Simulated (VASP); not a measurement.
SnO2: electric field gradients with PBE

Crystal: SnO2.

```
Sn O
1.0
     4.68998    0.00000    0.00000
     0.00000    4.68998    0.00000
     0.00000    0.00000    3.18640
Sn O
2 4
Cartesian
  0.0000 0.0000 0.0000
  2.3450 2.3450 1.5932
  1.4334 1.4334 0.0000
  0.9116 3.7783 1.5932
  3.2566 3.2566 0.0000
  3.7783 0.9116 1.5932
```

This cell differs from its parent crystal: equal xx and yy strain of -1 %.

```json
{
  "Program": "VASP 6.6.1",
  "Task": "electric field gradients",
  "Functional": "PBE",
  "Potentials or basis": "VASP PAW PBE potentials, release 64 (Sn_d, O)",
  "Cutoff": "520 eV",
  "k mesh": "4 × 4 × 6",
  "Occupations": "fermi-dirac, width 0.03 eV",
  "Spin": "no spin polarisation",
  "Dipole correction": "no",
  "Further INCAR settings": "ALGO = Normal; EDIFF = 1e-08; NBANDS = 35"
}
```

```yaml
Pressure: 16.0 GPa
Largest_force: 0.062 eV/Å
Band_gap_on_the_k_mesh: 1.45 eV
Largest_electric_field_gradient_by_atom: Sn +67.4; O -103.3 V/Å²
```

Forces on the atoms (eV/Å):
```
Sn   0.000  0.000  0.000
Sn   0.000  0.000  0.000
O   -0.044 -0.044  0.000
O    0.044 -0.044  0.000
O    0.044  0.044  0.000
O   -0.044  0.044  0.000
```

Stress tensor (GPa, compression positive):
```
15.56  0.00  0.00
 0.00 15.56  0.00
 0.00  0.00 17.01
```

Levels at points of the mesh, in eV from the valence-band top:
| k point | band 23 | band 24 | band 25 | band 26 | band 27 | band 28 | band 29 | band 30 |
| --- | --- | --- | --- | --- | --- | --- | --- | --- |
| (0.00, 0.00, 0.00) | -1.25 | -0.79 | -0.79 | 0.00 | 1.45 | 6.30 | 6.37 | 6.37 |
| (0.50, 0.00, 0.00) | -1.21 | -1.21 | -0.63 | -0.63 | 4.65 | 4.65 | 7.16 | 7.16 |
| (0.50, 0.50, 0.00) | -1.33 | -1.33 | -0.90 | -0.90 | 5.07 | 5.07 | 7.64 | 7.64 |
| (0.00, 0.00, 0.50) | -1.72 | -1.72 | -1.28 | -1.28 | 6.42 | 6.42 | 9.94 | 9.94 |
| (0.50, 0.00, 0.50) | -1.13 | -1.13 | -0.66 | -0.66 | 6.72 | 6.72 | 8.29 | 8.29 |
| (0.50, 0.50, 0.50) | -0.97 | -0.97 | -0.85 | -0.85 | 5.06 | 5.06 | 9.04 | 9.04 |

Electric field gradients, principal values (V/Å²):
```csv
atom,least,middle,greatest (by size)
1 Sn,-22.817,-44.606,67.424
2 Sn,-22.817,-44.606,67.424
3 O,45.724,57.624,-103.348
4 O,45.724,57.624,-103.348
5 O,45.724,57.624,-103.348
6 O,45.724,57.624,-103.348
```

Run time: 22 s on 1 thread of Intel(R) Xeon(R) 6975P-C (Granite Rapids), with other jobs on the host, peak memory 0.2 GiB.

Caveat: the cell differs from its parent crystal (equal xx and yy strain of -1 %); the cell stands under pressure; without QUAD_EFG the Cq values of the log hold for a quadrupole moment of 1 mb, not for the nuclei; spin-orbit coupling is left out, which moves the levels of the heavy elements.
